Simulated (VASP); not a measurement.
# Fe in VASP: settings compared

Aim: see how the results for Fe move with the level of theory and the settings. Levels: LDA, r2SCAN. Tasks: single point.

Program: VASP 6.6.1. These are calculated values, not measurements. Logs are shortened: lines on timing, memory, paths and dates and some standing lists are left out, and cuts for length are marked.

## 1. The cell of the first run

The cell holds a slab with vacuum, 4 atoms: a = 4.170 Å, b = 3.803 Å, c = 17.204 Å, α = 90.00°, β = 90.00°, γ = 90.00°.

## 2. Single point, LDA, collinear spin, ferromagnetic start

Contents of INCAR:

```
SYSTEM = Fe
ALGO = Normal ; DIPOL = 0.5 0.5 0.500
EDIFF = 1E-6 ; ENCUT = 520
IDIPOL = 3 ; ISIF = 2
ISMEAR = -1 ; ISPIN = 2
LASPH = .TRUE. ; LCHARG = .FALSE.
LDIPOL = .TRUE. ; LMAXMIX = 4
LORBIT = 11 ; LREAL = .FALSE.
LWAVE = .FALSE. ; MAGMOM = 2.5 2.5 2.5 2.5
NBANDS = 28 ; NELM = 150
PREC = Accurate ; SIGMA = 0.05
```

Contents of KPOINTS:

```
k-points
0
G
  8 9 1
  0 0 0
```

Contents of POSCAR:

```
Fe
1.0
    4.1699572726      0.0000000000      0.0000000000
    0.0000000000      3.8034093599      0.0000000000
    0.0000000000      0.0000000000     17.2038000000
Fe
4
Direct
   -0.0004535189      0.7500000000      0.4644312039
    0.5004535189      0.2500000000      0.4644312039
    0.4995485158      0.7500000000      0.5355687961
    1.0004514842      0.2500000000      0.5355687961
```

Potentials or basis: VASP PAW LDA potentials, release 64 (Fe).

Started as:

```
cat potpaw_LDA.64/Fe/POTCAR > POTCAR
mpirun -np 1 vasp_std > vasp.out
```

OUTCAR:

```text
SYSTEM = Fe
   EDIFF = 1E-6
   ENCUT = 520
   ISIF = 2
   ISMEAR = -1
   ISPIN = 2
   LASPH = .TRUE.
   LORBIT = 11
   LREAL = .FALSE.
   NELM = 150
   PREC = Accurate

 ion  position               nearest neighbor table
   1  1.000  0.750  0.464-   4 2.26   4 2.26   3 2.42   3 2.42   2 2.82   2 2.82   2 2.82   2 2.82

   2  0.500  0.250  0.464-   3 2.26   3 2.26   4 2.42   4 2.42   1 2.82   1 2.82   1 2.82   1 2.82

   3  0.500  0.750  0.536-   2 2.26   2 2.26   1 2.42   1 2.42   4 2.82   4 2.82   4 2.82   4 2.82

   4  0.000  0.250  0.536-   1 2.26   1 2.26   2 2.42   2 2.42   3 2.82   3 2.82   3 2.82   3 2.82

  LATTYP: Found a simple orthorhombic cell.
 ALAT       =     3.8034093599
 B/A-ratio  =     1.0963735107
 C/A-ratio  =     4.5232575229

  Lattice vectors:

 A1 = (   0.0000000000,  -3.8034093599,   0.0000000000)
 A2 = (   4.1699572726,   0.0000000000,   0.0000000000)
 A3 = (   0.0000000000,   0.0000000000,  17.2038000000)

Analysis of symmetry for initial positions (statically):
=====================================================================
 Subroutine PRICEL returns:
 Original cell was already a primitive cell.

 Routine SETGRP: Setting up the symmetry group for a
 simple orthorhombic supercell.

 Subroutine GETGRP returns: Found  8 space group operations
 (whereof  2 operations were pure point group operations)
 out of a pool of  8 trial point group operations.

The static configuration has the point symmetry S_2 .
 The point group associated with its full space group is D_2h.

Analysis of symmetry for dynamics (positions and initial velocities):
=====================================================================
 Subroutine PRICEL returns:
 Original cell was already a primitive cell.

 Routine SETGRP: Setting up the symmetry group for a
 simple orthorhombic supercell.

 Subroutine GETGRP returns: Found  8 space group operations
 (whereof  2 operations were pure point group operations)
 out of a pool of  8 trial point group operations.

The dynamic configuration has the point symmetry S_2 .
 The point group associated with its full space group is D_2h.

Analysis of structural, dynamic, and magnetic symmetry:
=====================================================================
 Subroutine PRICEL returns:
 Original cell was already a primitive cell.

 Routine SETGRP: Setting up the symmetry group for a
 simple orthorhombic supercell.

 Subroutine GETGRP returns: Found  8 space group operations
 (whereof  2 operations were pure point group operations)
 out of a pool of  8 trial point group operations.

The overall configuration has the point symmetry S_2 .
 The point group associated with its full space group is D_2h.

 Subroutine INISYM returns: Found  8 space group operations
 (whereof  2 operations are pure point group operations),
 and found     1 'primitive' translations

----------------------------------------------------------------------------------------

                                     Primitive cell

  volume of cell :     272.8532

  direct lattice vectors                    reciprocal lattice vectors
     4.169957273  0.000000000  0.000000000     0.239810611  0.000000000  0.000000000
     0.000000000  3.803409360  0.000000000     0.000000000  0.262922001  0.000000000
     0.000000000  0.000000000 17.203800000     0.000000000  0.000000000  0.058126693

  length of vectors
     4.169957273  3.803409360 17.203800000     0.239810611  0.262922001  0.058126693

  position of ions in fractional coordinates (direct lattice)
     0.999546481  0.750000000  0.464431204
     0.500453519  0.250000000  0.464431204
     0.499548516  0.750000000  0.535568796
     0.000451484  0.250000000  0.535568796

  ion indices of the primitive-cell ions
   primitive index   ion index
                 1           1
                 2           2
                 3           3
                 4           4

----------------------------------------------------------------------------------------

 KPOINTS: k-points

Automatic generation of k-mesh.
 Grid dimensions read from file:
 generate k-points for:    8    9    1

 Generating k-lattice:

  Cartesian coordinates                     Fractional coordinates (reciprocal lattice)
[... 42 lines left out ...]
   number of dos      NEDOS =    301   number of ions     NIONS =      4
   total plane-waves  NPLWV = 114688
   dimension x,y,z NGX =    32 NGY =   28 NGZ =  128
   dimension x,y,z NGXF=    64 NGYF=   56 NGZF=  256
   ions per type =               4
   NGX,Y,Z   is equivalent  to a cutoff of  12.76, 12.24, 12.37 a.u.
   NGXF,Y,Z  is equivalent  to a cutoff of  25.52, 24.48, 24.74 a.u.
 SYSTEM =  Fe
   PREC   = accura    normal or accurate (medium, high low for compatibility)
   ISTART =      0    job   : 0-new  1-cont  2-samecut
   ICHARG =      2    charge: 1-file 2-atom 10-const
   ISPIN  =      2    spin polarized calculation?
   LNONCOLLINEAR =      F non collinear calculations
   LSORBIT =      F    spin-orbit coupling
   LASPH  =      T    aspherical Exc in radial PAW
   ENCUT  =  520.0 eV  38.22 Ry    6.18 a.u.   7.75  7.07 31.99*2*pi/ulx,y,z
   NELM   =    150;   NELMIN=  2; NELMDL= -5     # of ELM steps
   EDIFF  = 0.1E-05   stopping-criterion for ELM
   LREAL  =      F    real-space projection
   EDIFFG = 0.1E-04   stopping-criterion for IOM
   NSW    =      0    number of steps for IOM
   IBRION =     -1    ionic relax: 0-MD 1-quasi-New 2-CG
   NFREE  =      0    steps in history (QN), initial steepest desc. (CG)
   ISIF   =      2    stress and relaxation
   ISYM   =      2    0-nonsym 1-usesym 2-fastsym
   POTIM  = 0.5000    time-step for ionic-motion
   TEBEG  =    0.0;   TEEND  =   0.0 temperature during run
   PSTRESS=    0.0 pullay stress
   NELECT =      32.0000    total number of electrons
   NUPDOWN=      -1.0000    fix difference up-down
   EMIN   =  10.00;   EMAX   =-10.00  energy-range for DOS
   EFERMI =   0.00;   METHOD = LEGACY
   ISMEAR =    -1;   SIGMA  =   0.05  broadening in eV -4-tet -1-fermi 0-gaus
   EFERMI_NEDOS =   21; number of points for ismear=-14 and -15
   IALGO  =     38    algorithm
   IMIX   =      4    mixing-type and parameters
     AMIX     =   0.40;   BMIX     =  1.00
     AMIX_MAG =   1.60;   BMIX_MAG =  1.00
  volume/ion in A,a.u.               =      68.21       460.33
  Fermi-wavevector in a.u.,A,eV,Ry     =   0.801337  1.514307  8.736856  0.642141
  Thomas-Fermi vector in A             =   1.908805
   LORBIT       =     11    0 simple, 1 ext, 2 COOP (PROOUT), +10 PAW based schemes
   GGA     = CA    functional components
   LHFCALC =     F    Hartree Fock is set to
   AEXX    =    0.0000 exact exchange contribution
   IVDW    =     0    specifies the selected vdW correction
   LEPSILON=     F    determine dielectric tensor
   LRPA    =     F    only Hartree local field effects (RPA)
 spin polarized calculation
  energy-cutoff  :      520.00
  volume of cell :      272.85
 maximum number of plane-waves:      7392
 NGX is ok and might be reduce to    32
   NGX = 15   NGY = 15   NGZ = 63

 dipolmoment           0.000000      0.000000      0.000000 electrons x Angstroem

 number of electron      31.9999995 magnetization       9.9944745

 number of electron      31.9999995 magnetization      10.6952524

 dipolmoment           0.000000      0.000000     -0.000000 electrons x Angstroem

 Free energy of the ion-electron system (eV)
  ---------------------------------------------------
  ext. energy  EPLUGINS =         0.00000000
  ---------------------------------------------------
  free energy    TOTEN  =       -30.44356979 eV

  energy without entropy =      -30.38972613  energy(sigma->0) =      -30.41664796

 E-fermi :  -2.6417     XC(G=0):  -3.4940

 val. band max:       -2.6483951371   @ k =   0.1250   0.4444   0.0000
 cond. band min:      -2.6344025937   @ k =   0.2500   0.1111   0.0000
 fundamental gap:      0.0139925434
 Fermi energy:        -2.6417034230

 spin component 1

 k-point     1 :       0.0000    0.0000    0.0000
  band No.  band energies     occupation
      1      -8.9746      1.00000
      2      -6.8377      1.00000
      3      -6.5256      1.00000
      4      -6.2042      1.00000
      5      -6.1545      1.00000
      6      -5.8785      1.00000
[... 733 lines left out ...]
     27       1.7035      0.00000
     28       2.1211      0.00000

 [... further k-points ...]

 spin component 2

 k-point     1 :       0.0000    0.0000    0.0000
  band No.  band energies     occupation
      1      -8.4397      1.00000
      2      -5.1248      1.00000
      3      -4.9617      1.00000
      4      -4.6893      1.00000
      5      -4.5474      1.00000
      6      -4.0378      1.00000
[... 733 lines left out ...]
     27       2.5637      0.00000
     28       2.7768      0.00000

 [... further k-points ...]

------------------------ aborting loop because EDIFF is reached ----------------------------------------

 vacuum level on the upper side and lower side of the slab       (xc-potential included)        -0.122        -0.122

  FORCE on cell =-STRESS in cart. coord.  units (eV):
  Direction    XX          YY          ZZ          XY          YZ          ZX
  --------------------------------------------------------------------------------------
  -------------------------------------------------------------------------------------
  Total       -7.2732359     -5.5926316     -0.5012903     -0.0000000      0.0000000      0.0000000
  in kB      -42.7079959    -32.8395905     -2.9435458     -0.0000000      0.0000000      0.0000000
  external PRESSURE =     -26.1637108 kB  Pullay stress =       0.0000000 kB

 VOLUME and BASIS-vectors are now :
 -----------------------------------------------------------------------------
  energy-cutoff  :      520.00
  volume of cell :      272.85
      direct lattice vectors                 reciprocal lattice vectors
     4.169957273  0.000000000  0.000000000     0.239810611  0.000000000  0.000000000
     0.000000000  3.803409360  0.000000000     0.000000000  0.262922001  0.000000000
     0.000000000  0.000000000 17.203800000     0.000000000  0.000000000  0.058126693

 POSITION                                       TOTAL-FORCE (eV/Angst)
 -----------------------------------------------------------------------------------
      4.16807      2.85256      7.98998         0.000843     -0.000000      0.203260
      2.08687      0.95085      7.98998        -0.000843      0.000000      0.203260
      2.08310      2.85256      9.21382         0.000843     -0.000000     -0.203260
      0.00188      0.95085      9.21382        -0.000843     -0.000000     -0.203260
 -----------------------------------------------------------------------------------
    total drift:                               -0.000035      0.000000      0.000209

  FREE ENERGIE OF THE ION-ELECTRON SYSTEM (eV)
  ---------------------------------------------------
  free  energy   TOTEN  =       -30.4435697887 eV

  energy  without entropy=      -30.3897261332  energy(sigma->0) =      -30.41664796

 vacuum level on the upper side and lower side of the slab         1.749         1.749

 total charge

# of ion       s       p       d       tot
------------------------------------------
    1        0.483   0.364   6.264   7.111
    2        0.483   0.364   6.264   7.111
    3        0.483   0.364   6.264   7.111
    4        0.483   0.364   6.264   7.111
--------------------------------------------------
tot          1.933   1.456  25.057  28.445

 magnetization (x)

# of ion       s       p       d       tot
------------------------------------------
    1       -0.010  -0.004   2.554   2.540
    2       -0.010  -0.004   2.554   2.540
    3       -0.010  -0.004   2.554   2.540
    4       -0.010  -0.004   2.554   2.540
--------------------------------------------------
tot         -0.040  -0.016  10.215  10.160
```

Wall time 4.6 min (1 thread of AMD EPYC 9R45 (Zen 5), shared host); peak memory 0.42 GiB.

Results:

* Free energy: -30.4436 eV
* Largest force: 0.203 eV/Å
* Net moment: 10.70 μB per cell
* Site moments: Fe +2.54 μB
* Valence electrons inside the program's atomic spheres: Fe 7.11

Forces on the atoms (eV/Å):
```
Fe   0.001  0.000  0.203
Fe  -0.001  0.000  0.203
Fe   0.001  0.000 -0.203
Fe  -0.001  0.000 -0.203
```

## 3. Single point, r2SCAN, collinear spin, ferromagnetic start

POSCAR is that of step 2.

Contents of INCAR.step1:

```
  ALGO = Normal
  DIPOL = 0.5 0.5 0.500
  EDIFF = 1E-4
  ENCUT = 520
  GGA = PE
  IDIPOL = 3
  ISMEAR = -1
  ISPIN = 2
  LASPH = True
  LCHARG = False
  LDIPOL = True
  LMAXMIX = 4
  LREAL = False
  LWAVE = True
  MAGMOM = 2.5 2.5 2.5 2.5
  NBANDS = 28
  NELM = 150
  PREC = Accurate
  SIGMA = 0.05
```

Contents of INCAR.step2:

```
  ALGO = Normal
  DIPOL = 0.5 0.5 0.500
  EDIFF = 1E-6
  ENCUT = 520
  IDIPOL = 3
  ISIF = 2
  ISMEAR = -1
  ISPIN = 2
  ISTART = 1
  LASPH = True
  LCHARG = False
  LDIPOL = True
  LMAXMIX = 4
  LMIXTAU = True
  LORBIT = 11
  LREAL = False
  LWAVE = False
  MAGMOM = 2.5 2.5 2.5 2.5
  METAGGA = R2SCAN
  NBANDS = 28
  NELM = 150
  PREC = Accurate
  SIGMA = 0.05
```

Contents of KPOINTS:

```
k-points
0
Gamma
  8 9 1
```

Potentials or basis: VASP PAW PBE potentials, release 64 (Fe).

Started as:

```
cat potpaw_PBE.64/Fe/POTCAR > POTCAR
cp INCAR.step1 INCAR
mpirun -np 1 vasp_std > vasp.out
cp INCAR.step2 INCAR
mpirun -np 1 vasp_std > vasp.out
```

OUTCAR:

```text
EDIFF = 1E-6
   ENCUT = 520
   ISIF = 2
   ISMEAR = -1
   ISPIN = 2
   ISTART = 1
   LASPH = True
   LORBIT = 11
   LREAL = False
   METAGGA = R2SCAN
   NELM = 150
   PREC = Accurate

 ion  position               nearest neighbor table
   1  1.000  0.750  0.464-   4 2.26   4 2.26   3 2.42   3 2.42   2 2.82   2 2.82   2 2.82   2 2.82

   2  0.500  0.250  0.464-   3 2.26   3 2.26   4 2.42   4 2.42   1 2.82   1 2.82   1 2.82   1 2.82

   3  0.500  0.750  0.536-   2 2.26   2 2.26   1 2.42   1 2.42   4 2.82   4 2.82   4 2.82   4 2.82

   4  0.000  0.250  0.536-   1 2.26   1 2.26   2 2.42   2 2.42   3 2.82   3 2.82   3 2.82   3 2.82

  LATTYP: Found a simple orthorhombic cell.
 ALAT       =     3.8034093599
 B/A-ratio  =     1.0963735107
 C/A-ratio  =     4.5232575229

  Lattice vectors:

 A1 = (   0.0000000000,  -3.8034093599,   0.0000000000)
 A2 = (   4.1699572726,   0.0000000000,   0.0000000000)
 A3 = (   0.0000000000,   0.0000000000,  17.2038000000)

Analysis of symmetry for initial positions (statically):
=====================================================================
 Subroutine PRICEL returns:
 Original cell was already a primitive cell.

 Routine SETGRP: Setting up the symmetry group for a
 simple orthorhombic supercell.

 Subroutine GETGRP returns: Found  8 space group operations
 (whereof  2 operations were pure point group operations)
 out of a pool of  8 trial point group operations.

The static configuration has the point symmetry S_2 .
 The point group associated with its full space group is D_2h.

Analysis of symmetry for dynamics (positions and initial velocities):
=====================================================================
 Subroutine PRICEL returns:
 Original cell was already a primitive cell.

[... 174 lines left out ...]
  energy without entropy =      -52.49130763  energy(sigma->0) =      -52.50770010

 E-fermi :  -2.0579     XC(G=0):  -3.4663

 val. band max:       -2.0601659881   @ k =   0.1250   0.3333   0.0000
 cond. band min:      -2.0444306869   @ k =   0.2500   0.0000   0.0000
 fundamental gap:      0.0157353012
 Fermi energy:        -2.0578945106

 spin component 1

 k-point     1 :       0.0000    0.0000    0.0000
  band No.  band energies     occupation
      1      -8.8431      1.00000
      2      -7.2717      1.00000
      3      -6.9539      1.00000
      4      -6.5242      1.00000
      5      -6.4810      1.00000
      6      -6.3941      1.00000
[... 733 lines left out ...]
     27       1.9215      0.00000
     28       2.4057      0.00000

 [... further k-points ...]

 spin component 2

 k-point     1 :       0.0000    0.0000    0.0000
  band No.  band energies     occupation
      1      -9.0108      1.00000
      2      -4.9770      1.00000
      3      -4.5427      1.00000
      4      -4.1769      1.00000
      5      -4.0770      1.00000
      6      -3.7171      1.00000
[... 733 lines left out ...]
     27       3.4949      0.00000
     28       3.5187      0.00000

 [... further k-points ...]

------------------------ aborting loop because EDIFF is reached ----------------------------------------

 vacuum level on the upper side and lower side of the slab       (xc-potential included)        -0.005        -0.004

  FORCE on cell =-STRESS in cart. coord.  units (eV):
  Direction    XX          YY          ZZ          XY          YZ          ZX
  --------------------------------------------------------------------------------------
  -------------------------------------------------------------------------------------
  Total       -2.1554453      0.1527907      2.7464680     -0.0000000      0.0000000      0.0000000
  in kB      -12.6566426      0.8971775     16.1270922     -0.0000000      0.0000000      0.0000000
  external PRESSURE =       1.4558757 kB  Pullay stress =       0.0000000 kB

 VOLUME and BASIS-vectors are now :
 -----------------------------------------------------------------------------
  energy-cutoff  :      520.00
  volume of cell :      272.85
      direct lattice vectors                 reciprocal lattice vectors
     4.169957273  0.000000000  0.000000000     0.239810611  0.000000000  0.000000000
     0.000000000  3.803409360  0.000000000     0.000000000  0.262922001  0.000000000
     0.000000000  0.000000000 17.203800000     0.000000000  0.000000000  0.058126693

 POSITION                                       TOTAL-FORCE (eV/Angst)
 -----------------------------------------------------------------------------------
      4.16807      2.85256      7.98998         0.001182      0.000000     -1.125522
      2.08687      0.95085      7.98998        -0.001182     -0.000000     -1.125522
      2.08310      2.85256      9.21382         0.001182     -0.000000      1.125522
      0.00188      0.95085      9.21382        -0.001182     -0.000000      1.125522
 -----------------------------------------------------------------------------------
    total drift:                               -0.000035     -0.000000      0.000172

  FREE ENERGIE OF THE ION-ELECTRON SYSTEM (eV)
  ---------------------------------------------------
  free  energy   TOTEN  =       -52.5240925624 eV

  energy  without entropy=      -52.4913076343  energy(sigma->0) =      -52.50770010

 vacuum level on the upper side and lower side of the slab         1.799         1.795

 total charge

# of ion       s       p       d       tot
------------------------------------------
    1        0.493   0.411   6.191   7.095
    2        0.493   0.411   6.191   7.095
    3        0.493   0.411   6.191   7.095
    4        0.493   0.411   6.191   7.095
--------------------------------------------------
tot          1.971   1.643  24.765  28.380

 magnetization (x)

# of ion       s       p       d       tot
------------------------------------------
    1        0.002  -0.056   2.962   2.908
    2        0.002  -0.056   2.962   2.908
    3        0.002  -0.056   2.962   2.908
    4        0.002  -0.056   2.962   2.908
--------------------------------------------------
tot          0.006  -0.223  11.847  11.631
```

Run time: 21 min. Hardware: 1 thread of AMD EPYC 9R14 (Zen 4), shared host; peak memory 0.6 GiB.

Results:

* Free energy: -52.5241 eV
* Largest force: 1.126 eV/Å
* Band gap on the k mesh: zero (filled and empty bands overlap)
* Net moment: 12.00 μB per cell
* Site moments: Fe +2.91 μB
* Valence electrons inside the program's atomic spheres: Fe 7.09

Forces in eV/Å, atoms in the order of the input:
```
Fe   0.001  0.000 -1.126
Fe  -0.001  0.000 -1.126
Fe   0.001  0.000  1.126
Fe  -0.001  0.000  1.126
```

Levels at points of the mesh, in eV from the Fermi level:
Spin up:
| k point | band 20 | band 21 | band 22 | band 23 | band 24 | band 25 |
| --- | --- | --- | --- | --- | --- | --- |
| (0.00, 0.00, 0.00) | -1.78 | -1.73 | -1.11 | 1.99 | 2.25 | 3.73 |
| (0.50, 0.00, 0.00) | -1.83 | -1.60 | -1.60 | 1.08 | 1.08 | 4.47 |
Spin down:
| k point | band 8 | band 9 | band 10 | band 11 | band 12 | band 13 |
| --- | --- | --- | --- | --- | --- | --- |
| (0.00, 0.00, 0.00) | -0.14 | 0.08 | 0.43 | 0.76 | 0.94 | 0.98 |
| (0.50, 0.00, 0.00) | -1.27 | -0.37 | -0.37 | 0.41 | 0.41 | 1.08 |

Caveat: the PAW data sets were made with another functional, which shifts forces and pressure a little.
